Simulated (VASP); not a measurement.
Wanted: the native input for a VASP 6.6.1 run.

```yaml
Task: single point
Functional: PBE
Potentials_or_basis: VASP PAW PBE potentials, release 64 (B, P)
Cutoff: 500 eV
k_mesh: 3 × 3 × 4
Occupations: gaussian, width 0.2 eV
Spin: no spin polarisation
Dipole_correction: no
Further_INCAR_settings: ALGO = Normal; EDIFF = 1e-06; NBANDS = 32
```

The structure of B2P3 lies in POSCAR:

```
B2P3
1.0
    6.5828570489      0.0000000000      0.0000000000
    0.0000000000      6.5828570489      0.0000000000
    0.0000000000      0.0000000000      3.1597484498
B P
4 6
Direct
    0.7747067677      0.2747067677      0.0000000000
    0.7252932323      0.7747067677      0.0000000000
    0.2252932323      0.7252932323      0.0000000000
    0.2747067677      0.2252932323      0.0000000000
    0.8771259255      0.3771259255      0.5000000000
    0.6228740745      0.8771259255      0.5000000000
    0.1228740745      0.6228740745      0.5000000000
    0.3771259255      0.1228740745      0.5000000000
    0.5000000000      0.5000000000      0.5000000000
    0.0000000000      0.0000000000      0.5000000000
```

The cell was generated, and may not be a known phase.

The input as run:

INCAR

```
SYSTEM = B2P3
ALGO     = Normal         ! electronic algorithm
EDIFF    = 1E-6           ! SCF threshold, eV
ENCUT    = 500            ! plane-wave cutoff, eV
GGA      = PE             ! functional
GGA_COMPAT= .FALSE.      
ISIF     = 2              ! what is computed and relaxed
ISMEAR   = 0              ! smearing method
LASPH    = .TRUE.         ! aspherical terms in the spheres
LCHARG   = .TRUE.         ! write CHGCAR
LELF     = .TRUE.         ! ELF
LREAL    = .FALSE.        ! projectors in reciprocal space
LVHAR    = .TRUE.       
LWAVE    = .FALSE.        ! write WAVECAR
NBANDS   = 32             ! bands
NELM     = 120            ! most SCF steps
PREC     = Accurate       ! precision mode
SIGMA    = 0.2            ! smearing width, eV
```

KPOINTS

```
k-points
0
G
  3 3 4
  0 0 0
```

Potentials or basis: VASP PAW PBE potentials, release 64 (B, P).

Run with:

```bash
$ cat potpaw_PBE.64/B/POTCAR potpaw_PBE.64/P/POTCAR > POTCAR
$ mpirun -np 1 vasp_std > vasp.out
```

Results of the run:

- Pressure: -0.6 GPa
- Largest force: 0.071 eV/Å
- Band gap on the k mesh: zero (bands 21 and 22 overlap by 1.16 eV)

Caveat: the k points lie up to 0.50 Å⁻¹ apart, too coarse for converged energies and pressures of a metal.

Run time: 35 s on 1 thread of Intel Xeon 8481C (shared host), peak memory 0.23 GiB.
